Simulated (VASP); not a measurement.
# BeSeO (P4/nmm) in VASP: single point with PBE

Aim: the single point of BeSeO with PBE.

All numbers are computed with VASP 6.6.1; they aren't measurements. Logs are shortened: lines on timing, memory, paths and dates and some standing lists are left out, and cuts for length are marked.

**1. The cell of the first run**

The structure is tetragonal, space group P4/nmm (No. 129). The conventional cell has a = 3.470 Å, b = 3.470 Å, c = 6.205 Å, α = 90.00°, β = 90.00°, γ = 90.00°. Within 2.8 Å of Be (site symmetry 4mm) lie 4 O at 2.09 Å and 5 Se at 2.69 to 2.76 Å. Se (site symmetry 4mm) has 6 Be at 2.69 to 3.45 Å and 4 O at 2.86 Å and 8 Se at 2.96 to 3.47 Å within 3.6 Å. O (site symmetry -4m2) has 4 Be at 2.09 Å and 4 O at 2.45 Å and 4 Se at 2.86 Å within 2.9 Å.

**2. Single point, PBE**

INCAR reads:

```
ALGO = Normal
EDIFF = 1E-6
ENCUT = 600
GGA = PE
GGA_COMPAT = F
ISIF = 2
ISMEAR = -1
LASPH = T
LCHARG = T
LELF = T
LREAL = F
LVHAR = T
LWAVE = F
NBANDS = 23
NELM = 120
PREC = Accurate
SIGMA = 0.1
```

KPOINTS reads:

```
k-points
0
Gamma
  10 10 6
```

POSCAR reads:

```
BeSeO
1.0
    3.4704090000      0.0000000000      0.0000000000
    0.0000000000      3.4704090000      0.0000000000
    0.0000000000      0.0000000000      6.2049760000
Be Se O
2 2 2
Direct
    0.2500000000      0.2500000000      0.1883300000
    0.7500000000      0.7500000000      0.8116700000
    0.2500000000      0.2500000000      0.6327200000
    0.7500000000      0.7500000000      0.3672800000
    0.7500000000      0.2500000000      0.0000000000
    0.2500000000      0.7500000000      0.0000000000
```

Potentials or basis: VASP PAW PBE potentials, release 64 (Be, Se, O).

Started as:

```console
$ cat potpaw_PBE.64/Be/POTCAR potpaw_PBE.64/Se/POTCAR potpaw_PBE.64/O/POTCAR > POTCAR
$ mpirun -np 1 vasp_std > vasp.out
```

OUTCAR:

```text
EDIFF = 1E-6
   ENCUT = 600
   GGA = PE
   ISIF = 2
   ISMEAR = -1
   LASPH = T
   LREAL = F
   NELM = 120
   PREC = Accurate

 ion  position               nearest neighbor table
   1  0.250  0.250  0.188-   5 2.09   6 2.09   6 2.09   5 2.09
   2  0.750  0.750  0.812-   5 2.09   6 2.09   5 2.09   6 2.09
   3  0.250  0.250  0.633-
   4  0.750  0.750  0.367-
   5  0.750  0.250  0.000-   1 2.09   2 2.09   2 2.09   1 2.09
   6  0.250  0.750  0.000-   1 2.09   2 2.09   1 2.09   2 2.09

  LATTYP: Found a simple tetragonal cell.
 ALAT       =     3.4704090000
 C/A-ratio  =     1.7879667786

  Lattice vectors:

 A1 = (   3.4704090000,   0.0000000000,   0.0000000000)
 A2 = (   0.0000000000,   3.4704090000,   0.0000000000)
 A3 = (   0.0000000000,   0.0000000000,   6.2049760000)

Analysis of symmetry for initial positions (statically):
=====================================================================
 Subroutine PRICEL returns:
 Original cell was already a primitive cell.

 Routine SETGRP: Setting up the symmetry group for a
 simple tetragonal supercell.

 Subroutine GETGRP returns: Found 16 space group operations
 (whereof  4 operations were pure point group operations)
 out of a pool of 16 trial point group operations.

The static configuration has the point symmetry C_2h.
 The point group associated with its full space group is D_4h.

Analysis of symmetry for dynamics (positions and initial velocities):
=====================================================================
 Subroutine PRICEL returns:
 Original cell was already a primitive cell.

 Routine SETGRP: Setting up the symmetry group for a
 simple tetragonal supercell.

 Subroutine GETGRP returns: Found 16 space group operations
 (whereof  4 operations were pure point group operations)
 out of a pool of 16 trial point group operations.

The dynamic configuration has the point symmetry C_2h.
 The point group associated with its full space group is D_4h.

 Subroutine INISYM returns: Found 16 space group operations
 (whereof  4 operations are pure point group operations),
 and found     1 'primitive' translations

----------------------------------------------------------------------------------------

                                     Primitive cell

  volume of cell :      74.7311

  direct lattice vectors                    reciprocal lattice vectors
[... 96 lines left out ...]
   LREAL  =      F    real-space projection
   EDIFFG = 0.1E-04   stopping-criterion for IOM
   NSW    =      0    number of steps for IOM
   IBRION =     -1    ionic relax: 0-MD 1-quasi-New 2-CG
   NFREE  =      0    steps in history (QN), initial steepest desc. (CG)
   ISIF   =      2    stress and relaxation
   ISYM   =      2    0-nonsym 1-usesym 2-fastsym
   POTIM  = 0.5000    time-step for ionic-motion
   TEBEG  =    0.0;   TEEND  =   0.0 temperature during run
   PSTRESS=    0.0 pullay stress
   NELECT =      28.0000    total number of electrons
   NUPDOWN=      -1.0000    fix difference up-down
   EMIN   =  10.00;   EMAX   =-10.00  energy-range for DOS
   EFERMI =   0.00;   METHOD = LEGACY
   ISMEAR =    -1;   SIGMA  =   0.10  broadening in eV -4-tet -1-fermi 0-gaus
   EFERMI_NEDOS =   21; number of points for ismear=-14 and -15
   IALGO  =     38    algorithm
   IMIX   =      4    mixing-type and parameters
     AMIX     =   0.40;   BMIX     =  1.00
     AMIX_MAG =   1.60;   BMIX_MAG =  1.00
  volume/ion in A,a.u.               =      12.46        84.05
  Fermi-wavevector in a.u.,A,eV,Ry     =   1.180213  2.230279 18.951590  1.392903
  Thomas-Fermi vector in A             =   2.316509
   LORBIT       =      0    0 simple, 1 ext, 2 COOP (PROOUT), +10 PAW based schemes
   GGA     = PE    functional components
   LHFCALC =     F    Hartree Fock is set to
   AEXX    =    0.0000 exact exchange contribution
   IVDW    =     0    specifies the selected vdW correction
   LEPSILON=     F    determine dielectric tensor
   LRPA    =     F    only Hartree local field effects (RPA)
 non-spin polarized calculation
  energy-cutoff  :      600.00
  volume of cell :       74.73
 maximum number of plane-waves:      2540
 NGX is ok and might be reduce to    28

 number of electron      27.9999992 magnetization

 Free energy of the ion-electron system (eV)
  ---------------------------------------------------
  ext. energy  EPLUGINS =         0.00000000
  ---------------------------------------------------
  free energy    TOTEN  =       -24.81528698 eV

  energy without entropy =      -24.65309278  energy(sigma->0) =      -24.73418988

 E-fermi :   5.0295     XC(G=0): -10.6899

 val. band max:        5.0239714234   @ k =   0.3000   0.1000   0.3333
 cond. band min:       5.0309969326   @ k =   0.2000   0.2000   0.3333
 fundamental gap:      0.0070255093
 Fermi energy:         5.0294948616

 k-point     1 :       0.0000    0.0000    0.0000
  band No.  band energies     occupation
      1     -13.4530      2.00000
      2     -10.7415      2.00000
      3     -10.1782      2.00000
      4      -7.4966      2.00000
      5       0.0710      2.00000
      6       0.5078      2.00000
[... 613 lines left out ...]
     22      12.9797      0.00000
     23      13.1645      0.00000

 [... further k-points ...]

------------------------ aborting loop because EDIFF is reached ----------------------------------------

  FORCE on cell =-STRESS in cart. coord.  units (eV):
  Direction    XX          YY          ZZ          XY          YZ          ZX
  --------------------------------------------------------------------------------------
  -------------------------------------------------------------------------------------
  Total       -1.8129783     -1.8129783     -9.3681865      0.0000000     -0.0000000      0.0000000
  in kB      -38.8688555    -38.8688555   -200.8466917      0.0000000     -0.0000000      0.0000000
  external PRESSURE =     -92.8614676 kB  Pullay stress =       0.0000000 kB

 VOLUME and BASIS-vectors are now :
 -----------------------------------------------------------------------------
  energy-cutoff  :      600.00
  volume of cell :       74.73
      direct lattice vectors                 reciprocal lattice vectors
     3.470409000  0.000000000  0.000000000     0.288150474  0.000000000  0.000000000
     0.000000000  3.470409000  0.000000000     0.000000000  0.288150474  0.000000000
     0.000000000  0.000000000  6.204976000     0.000000000  0.000000000  0.161160978

 POSITION                                       TOTAL-FORCE (eV/Angst)
 -----------------------------------------------------------------------------------
      0.86760      0.86760      1.16858         0.000000      0.000000     -3.516301
      2.60281      2.60281      5.03639         0.000000      0.000000      3.516301
      0.86760      0.86760      3.92601         0.000000      0.000000     -1.006162
      2.60281      2.60281      2.27896        -0.000000      0.000000      1.006162
      2.60281      0.86760      0.00000        -0.000000     -0.000000      0.000000
      0.86760      2.60281      0.00000        -0.000000      0.000000     -0.000000
 -----------------------------------------------------------------------------------
    total drift:                                0.000000      0.000000     -0.000000

  FREE ENERGIE OF THE ION-ELECTRON SYSTEM (eV)
  ---------------------------------------------------
  free  energy   TOTEN  =       -24.8152869767 eV

  energy  without entropy=      -24.6530927844  energy(sigma->0) =      -24.73418988
```

Wall time 3 min (1 thread of Intel Xeon 8481C, shared host); peak memory 0.3 GiB.

Results:

```yaml
Free_energy: -24.8153 eV
Pressure: -9.3 GPa
Largest_force: 3.516 eV/Å
Band_gap_on_the_k_mesh: zero (bands 14 and 15 overlap by 0.51 eV)
```

Forces in eV/Å, atoms in the order of the input:
```
Be   0.000  0.000 -3.516
Be   0.000  0.000  3.516
Se   0.000  0.000 -1.006
Se   0.000  0.000  1.006
O    0.000  0.000  0.000
O    0.000  0.000  0.000
```

Stress tensor (GPa, compression positive):
```
 -3.89   0.00   0.00
  0.00  -3.89   0.00
  0.00   0.00 -20.08
```

Caveat: the stress differs along the axes, from -20 to -4 GPa; semilocal functionals underestimate gaps, and a narrow one can read as zero; forces of over 1 eV/Å act on the atoms, so gaps and moduli don't describe the material at rest.
